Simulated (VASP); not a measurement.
# BN (P6_3/mmc) in VASP: relaxation of cell and atoms with LDA

Aim: the relaxation of cell and atoms of BN with LDA.

Program: VASP 6.6.1. These are calculated values, not measurements. Logs are shortened: lines on timing, memory, paths and dates and some standing lists are left out, and cuts for length are marked.

### Step 1. The cell of the first run

Symmetry: P6_3/mmc, No. 194, hexagonal system. The conventional cell has a = 2.489 Å, b = 2.489 Å, c = 6.495 Å, α = 90.00°, β = 90.00°, γ = 120.00°. Within 1.9 Å of B (site symmetry -6m2) lie 3 N at 1.44 Å. N (site symmetry -6m2) has 3 B at 1.44 Å within 1.9 Å.

### Step 2. Relaxation of cell and atoms, LDA

INCAR reads:

```
SYSTEM = BN
ALGO = Normal
EDIFF = 1E-7
EDIFFG = -0.001
ENCUT = 600
GGA_COMPAT = .FALSE.
IBRION = 2
ISIF = 3
ISMEAR = 0
LASPH = .TRUE.
LCHARG = .FALSE.
LREAL = .FALSE.
LWAVE = .FALSE.
NELM = 120
NELMIN = 4
NSW = 80
PREC = Accurate
SIGMA = 0.01
```

KPOINTS reads:

```
k-points
0
G
  12 12 4
  0 0 0
```

POSCAR reads:

```
BN
1.0
    2.4889448548      0.0000000000      0.0000000000
   -1.2444724274      2.1554894729      0.0000000000
    0.0000000000      0.0000000000      6.4953789242
B N
2 2
Direct
    0.3333333333      0.6666666667      0.2500000000
    0.6666666667      0.3333333333      0.7500000000
    0.3333333333      0.6666666667      0.7500000000
    0.6666666667      0.3333333333      0.2500000000
```

Potentials or basis: VASP PAW LDA potentials, release 64 (B, N).

Command:

```bash
$ cat potpaw_LDA.64/B/POTCAR potpaw_LDA.64/N/POTCAR > POTCAR
$ mpirun -np 1 vasp_std > vasp.out
```

OUTCAR:

```text
SYSTEM = BN
   EDIFF = 1E-7
   EDIFFG = -0.001
   ENCUT = 600
   IBRION = 2
   ISIF = 3
   ISMEAR = 0
   LASPH = .TRUE.
   LREAL = .FALSE.
   NELM = 120
   NELMIN = 4
   NSW = 80
   PREC = Accurate

 ion  position               nearest neighbor table
   1  0.333  0.667  0.250-   4 1.44   4 1.44   4 1.44
   2  0.667  0.333  0.750-   3 1.44   3 1.44   3 1.44
   3  0.333  0.667  0.750-   2 1.44   2 1.44   2 1.44
   4  0.667  0.333  0.250-   1 1.44   1 1.44   1 1.44

  LATTYP: Found a hexagonal cell.
 ALAT       =     2.4889448548
 C/A-ratio  =     2.6096917783

  Lattice vectors:

 A1 = (   2.4889448548,   0.0000000000,   0.0000000000)
 A2 = (  -1.2444724274,   2.1554894729,   0.0000000000)
 A3 = (   0.0000000000,   0.0000000000,   6.4953789242)

Analysis of symmetry for initial positions (statically):
=====================================================================
 Subroutine PRICEL returns:
 Original cell was already a primitive cell.

 Routine SETGRP: Setting up the symmetry group for a
 hexagonal supercell.

 Subroutine GETGRP returns: Found 24 space group operations
 (whereof 12 operations were pure point group operations)
 out of a pool of 24 trial point group operations.

The static configuration has the point symmetry D_3d.
 The point group associated with its full space group is D_6h.

Analysis of symmetry for dynamics (positions and initial velocities):
=====================================================================
 Subroutine PRICEL returns:
 Original cell was already a primitive cell.

 Routine SETGRP: Setting up the symmetry group for a
 hexagonal supercell.

 Subroutine GETGRP returns: Found 24 space group operations
 (whereof 12 operations were pure point group operations)
 out of a pool of 24 trial point group operations.

The dynamic configuration has the point symmetry D_3d.
 The point group associated with its full space group is D_6h.

 Subroutine INISYM returns: Found 24 space group operations
 (whereof 12 operations are pure point group operations),
 and found     1 'primitive' translations

----------------------------------------------------------------------------------------

                                     Primitive cell

  volume of cell :      34.8470

  direct lattice vectors                    reciprocal lattice vectors
     2.488944855  0.000000000  0.000000000     0.401776680  0.231965874  0.000000000
    -1.244472427  2.155489473  0.000000000     0.000000000  0.463931748  0.000000000
     0.000000000  0.000000000  6.495378924     0.000000000  0.000000000  0.153955606

  length of vectors
     2.488944855  2.488944855  6.495378924     0.463931748  0.463931748  0.153955606

  position of ions in fractional coordinates (direct lattice)
     0.333333333  0.666666667  0.250000000
     0.666666667  0.333333333  0.750000000
     0.333333333  0.666666667  0.750000000
     0.666666667  0.333333333  0.250000000

  ion indices of the primitive-cell ions
   primitive index   ion index
                 1           1
                 2           2
                 3           3
                 4           4

----------------------------------------------------------------------------------------

 KPOINTS: k-points

Automatic generation of k-mesh.
 Grid dimensions read from file:
 generate k-points for:   12   12    4

 Generating k-lattice:

  Cartesian coordinates                     Fractional coordinates (reciprocal lattice)
     0.033481390  0.019330490  0.000000000     0.083333333  0.000000000  0.000000000
     0.000000000  0.038660979  0.000000000     0.000000000  0.083333333  0.000000000
     0.000000000  0.000000000  0.038488902     0.000000000  0.000000000  0.250000000

  Length of vectors
     0.038660979  0.038660979  0.038488902

  Shift w.r.t. Gamma in fractional coordinates (k-lattice)
     0.000000000  0.000000000  0.000000000

 Subroutine IBZKPT returns following result:
 ===========================================

 Found     57 irreducible k-points:

 Following reciprocal coordinates:
            Coordinates               Weight
  0.000000  0.000000  0.000000      1.000000
  0.083333  0.000000  0.000000      6.000000
  0.166667  0.000000  0.000000      6.000000
  0.250000  0.000000  0.000000      6.000000
  0.333333  0.000000  0.000000      6.000000
  0.416667 -0.000000  0.000000      6.000000
[... 16 lines left out ...]
  0.250000  0.000000  0.250000     12.000000
  0.333333  0.000000  0.250000     12.000000
 [... further k-points ...]
   k-points           NKPTS =     57   k-points in BZ     NKDIM =     57   number of bands    NBANDS=     12
   number of dos      NEDOS =    301   number of ions     NIONS =      4
   total plane-waves  NPLWV =  21600
   dimension x,y,z NGX =    20 NGY =   20 NGZ =   54
   dimension x,y,z NGXF=    40 NGYF=   40 NGZF=  108
   ions per type =               2   2
   NGX,Y,Z   is equivalent  to a cutoff of  13.36, 13.36, 13.82 a.u.
   NGXF,Y,Z  is equivalent  to a cutoff of  26.72, 26.72, 27.64 a.u.
 SYSTEM =  BN
   PREC   = accura    normal or accurate (medium, high low for compatibility)
   ISTART =      0    job   : 0-new  1-cont  2-samecut
   ICHARG =      2    charge: 1-file 2-atom 10-const
   ISPIN  =      1    spin polarized calculation?
   LNONCOLLINEAR =      F non collinear calculations
   LSORBIT =      F    spin-orbit coupling
   LASPH  =      T    aspherical Exc in radial PAW
   ENCUT  =  600.0 eV  44.10 Ry    6.64 a.u.   4.97  4.97 12.97*2*pi/ulx,y,z
   NELM   =    120;   NELMIN=  4; NELMDL= -5     # of ELM steps
   EDIFF  = 0.1E-06   stopping-criterion for ELM
   LREAL  =      F    real-space projection
   EDIFFG = -.1E-02   stopping-criterion for IOM
   NSW    =     80    number of steps for IOM
   IBRION =      2    ionic relax: 0-MD 1-quasi-New 2-CG
   NFREE  =      1    steps in history (QN), initial steepest desc. (CG)
   ISIF   =      3    stress and relaxation
   ISYM   =      2    0-nonsym 1-usesym 2-fastsym
   POTIM  = 0.5000    time-step for ionic-motion
   TEBEG  =    0.0;   TEEND  =   0.0 temperature during run
   PSTRESS=    0.0 pullay stress
   NELECT =      16.0000    total number of electrons
   NUPDOWN=      -1.0000    fix difference up-down
   EMIN   =  10.00;   EMAX   =-10.00  energy-range for DOS
   EFERMI =   0.00;   METHOD = LEGACY
   ISMEAR =     0;   SIGMA  =   0.01  broadening in eV -4-tet -1-fermi 0-gaus
   EFERMI_NEDOS =   21; number of points for ismear=-14 and -15
   IALGO  =     38    algorithm
   IMIX   =      4    mixing-type and parameters
     AMIX     =   0.40;   BMIX     =  1.00
     AMIX_MAG =   1.60;   BMIX_MAG =  1.00
  volume/ion in A,a.u.               =       8.71        58.79
  Fermi-wavevector in a.u.,A,eV,Ry     =   1.262970  2.386667 21.702551  1.595092
  Thomas-Fermi vector in A             =   2.396351
   LORBIT       =      0    0 simple, 1 ext, 2 COOP (PROOUT), +10 PAW based schemes
   GGA     = CA    functional components
   LHFCALC =     F    Hartree Fock is set to
   AEXX    =    0.0000 exact exchange contribution
   IVDW    =     0    specifies the selected vdW correction
   LEPSILON=     F    determine dielectric tensor
   LRPA    =     F    only Hartree local field effects (RPA)
 conjugate gradient relaxation of ions
 non-spin polarized calculation
 Gauss-broadening in eV      SIGMA  =   0.01
  energy-cutoff  :      600.00
  volume of cell :       34.85
 maximum number of plane-waves:      1191
 NGX is ok and might be reduce to    20

--------------------------------------- Ionic step        1  -------------------------------------------

 number of electron      16.0000001 magnetization

 Free energy of the ion-electron system (eV)
  ---------------------------------------------------
  ext. energy  EPLUGINS =         0.00000000
  ---------------------------------------------------
  free energy    TOTEN  =       -38.58522764 eV

  energy without entropy =      -38.58522764  energy(sigma->0) =      -38.58522764

------------------------ aborting loop because EDIFF is reached ----------------------------------------

  FORCE on cell =-STRESS in cart. coord.  units (eV):
  Direction    XX          YY          ZZ          XY          YZ          ZX
  --------------------------------------------------------------------------------------
  -------------------------------------------------------------------------------------
  Total        0.1223874      0.1223874     -0.0554996     -0.0000000      0.0000000      0.0000000
  in kB        5.6270595      5.6270595     -2.5517318     -0.0000000      0.0000000      0.0000000
  external PRESSURE =       2.9007957 kB  Pullay stress =       0.0000000 kB
[... 95 lines left out ...]
  FREE ENERGIE OF THE ION-ELECTRON SYSTEM (eV)
  ---------------------------------------------------
  free  energy   TOTEN  =       -38.5853018101 eV

  energy  without entropy=      -38.5853018101  energy(sigma->0) =      -38.58530181

[... ionic steps 4 to 8 ...]

--------------------------------------- Ionic step        9  -------------------------------------------

 number of electron      16.0000000 magnetization

------------------------ aborting loop because EDIFF is reached ----------------------------------------
[... 71 lines left out ...]
--------------------------------------- Ionic step       11  -------------------------------------------

 number of electron      16.0000000 magnetization

 Free energy of the ion-electron system (eV)
  ---------------------------------------------------
  ext. energy  EPLUGINS =         0.00000000
  ---------------------------------------------------
  free energy    TOTEN  =       -38.58554456 eV

  energy without entropy =      -38.58554456  energy(sigma->0) =      -38.58554456

 E-fermi :   2.6136     XC(G=0): -10.7506

 val. band max:        2.5105751358   @ k =   0.3333   0.2500   0.0000
 cond. band min:       6.5380872804   @ k =   0.5000   0.0000   0.0000
 fundamental gap:      4.0275121446
 Fermi energy:         2.6135818075

 k-point     1 :       0.0000    0.0000    0.0000
  band No.  band energies     occupation
      1     -15.2444      2.00000
      2     -14.8499      2.00000
      3      -4.0781      2.00000
      4      -1.5291      2.00000
      5       1.1577      2.00000
      6       1.1577      2.00000
      7       1.2076      2.00000
      8       1.2076      2.00000
      9       7.6450      0.00000
     10      12.9642      0.00000
     11      14.0332      0.00000
     12      14.0332      0.00000
[... 331 lines left out ...]
 k-point    24 :       0.3333    0.0000    0.2500
  band No.  band energies     occupation
      1     -13.1721      2.00000
      2     -12.9706      2.00000
      3      -4.4037      2.00000
      4      -4.3232      2.00000
      5      -1.1327      2.00000
      6      -1.0748      2.00000
      7      -0.9234      2.00000
      8       0.5424      2.00000
      9       9.1924      0.00000
     10       9.9282      0.00000
     11      11.4918      0.00000
     12      12.8383      0.00000

 [... further k-points ...]

------------------------ aborting loop because EDIFF is reached ----------------------------------------

  FORCE on cell =-STRESS in cart. coord.  units (eV):
  Direction    XX          YY          ZZ          XY          YZ          ZX
  --------------------------------------------------------------------------------------
  -------------------------------------------------------------------------------------
  Total       -0.0002560     -0.0002560      0.0007710     -0.0000000      0.0000000      0.0000000
  in kB       -0.0118656     -0.0118656      0.0357371     -0.0000000      0.0000000      0.0000000
  external PRESSURE =       0.0040020 kB  Pullay stress =       0.0000000 kB
[... 19 lines left out ...]
  FREE ENERGIE OF THE ION-ELECTRON SYSTEM (eV)
  ---------------------------------------------------
  free  energy   TOTEN  =       -38.5855445627 eV

  energy  without entropy=      -38.5855445627  energy(sigma->0) =      -38.58554456

 reached required accuracy - stopping structural energy minimisation
```

It took 2.2 min on 1 thread of Intel Xeon (Emerald Rapids), shared host; peak memory 0.15 GiB.

What came out:

| Property | Result |
| --- | --- |
| Free energy | -38.5855 eV |
| Relaxed volume | 8.64 Å³/atom |
| Relaxed cell | a = 2.490 Å, b = 2.490 Å, c = 6.436 Å, α = 90.00°, β = 90.00°, γ = 120.00° |
| Space group after relaxing (to 0.1 Å) | P6_3/mmc (No. 194) |
| Energy gained by relaxing | 0.1 meV/atom |
| Ionic steps | 11 |
| Pressure after relaxing | 0.0 GPa |
| Band gap on the k mesh | 4.03 eV (least direct gap 4.43 eV) |

The path:
| step | energy change (eV) | largest force (eV/Å) | pressure (GPa) | volume (Å³) |
| --- | --- | --- | --- | --- |
| 1 | 0.0000 | 0.0000 | 0.29 | 34.85 |
| 2 | 0.0001 | 0.0000 | -0.82 | 34.93 |
| 3 | -0.0001 | 0.0000 | -0.12 | 34.88 |
| 4 | -0.0001 | 0.0000 | -0.11 | 34.85 |
| 5 | -0.0002 | 0.0000 | -0.08 | 34.79 |
| 6 | -0.0003 | 0.0000 | -0.03 | 34.66 |
| 7 | -0.0002 | 0.0000 | 0.10 | 34.39 |
| 8 | -0.0003 | 0.0000 | 0.01 | 34.57 |
| 9 | -0.0003 | 0.0000 | 0.02 | 34.56 |
| 10 | -0.0003 | 0.0000 | -0.12 | 34.57 |
| 11 | -0.0003 | 0.0000 | 0.00 | 34.57 |

Final structure:
```
B N
1.0
     2.49022    0.00000    0.00000
    -1.24511    2.15659    0.00000
     0.00000    0.00000    6.43634
B N
2 2
Direct
  0.33333 0.66667 0.25000
  0.66667 0.33333 0.75000
  0.33333 0.66667 0.75000
  0.66667 0.33333 0.25000
```

Levels at points of the mesh, in eV from the valence-band top:
```tsv
k point	band 4	band 5	band 6	band 7	band 8	band 9	band 10	band 11	band 12
(0.00, 0.00, 0.00)	-4.04	-1.35	-1.35	-1.30	-1.30	5.13	10.45	11.52	11.52
(0.50, 0.00, 0.00)	-8.89	-4.22	-4.13	-1.63	-0.40	4.03	5.68	9.62	10.06
(0.00, 0.00, 0.50)	-5.47	-1.33	-1.33	-1.33	-1.33	7.75	7.75	11.60	11.60
(0.50, 0.00, 0.50)	-8.94	-4.18	-4.18	-0.99	-0.99	4.55	4.55	10.07	10.07
```

A k mesh can miss the band edges. Zero-point motion and thermal expansion aren't in these numbers.
